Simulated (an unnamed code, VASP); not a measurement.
AlP: VASP beside the unnamed code

```
CELL_PARAMETERS angstrom
0.00000 2.71689 2.71689
2.71689 0.00000 2.71689
2.71689 2.71689 0.00000
ATOMIC_POSITIONS crystal
Al 0.00000 0.00000 0.00000
P 0.25000 0.25000 0.25000
```

Alike in both runs: functional LDA; k mesh 8 × 8 × 8; occupations gaussian, width 0.02 eV; no spin polarisation.

The unnamed code relaxed the structure, and its values are those at the end. VASP's run is a single point on that final structure, the one shown.

|  | VASP | unnamed code |
| --- | --- | --- |
| version | VASP 6.6.1 | unnamed code |
| potentials or method | VASP PAW LDA potentials, release 64 (Al, P), cutoff 500 eV | scalar-relativistic, plane waves, PAW |
| valence electrons in the cell | 8 | 8 |

VASP gave:

- gap on the k mesh at the Fermi level (eV): 1.41
- least direct gap on the mesh (eV): 3.24
- pressure (GPa): 0.1

Problem. Which values does the unnamed code return?

Solution. gap on the k mesh at the Fermi level (eV): 1.42; least direct gap on the mesh (eV): 3.23; pressure (GPa): 0.0.

LDA's correlation is that of Perdew and Zunger in VASP and of Perdew and Wang (1992) in the unnamed code.

How long it took:

|  | VASP | unnamed code |
| --- | --- | --- |
| wall time | not given | 0.6 s |
| run on | 1 core | 4 threads |
| processor | Intel Xeon 8259CL | AMD EPYC 9R45 (Zen 5) |
| launch command | `mpirun -np 1 vasp_std > vasp.out` | `dft run input.yaml --threads 4 --pin off --max-ram 10240MiB --backend cpu --events-out ev --progress --plain --runs-dir out` |

Each run was timed once on a shared host, so it is rough. The unnamed code's time covers its whole relaxation, of 4 steps. The unnamed code was a development build. These times show the scale of the cost.
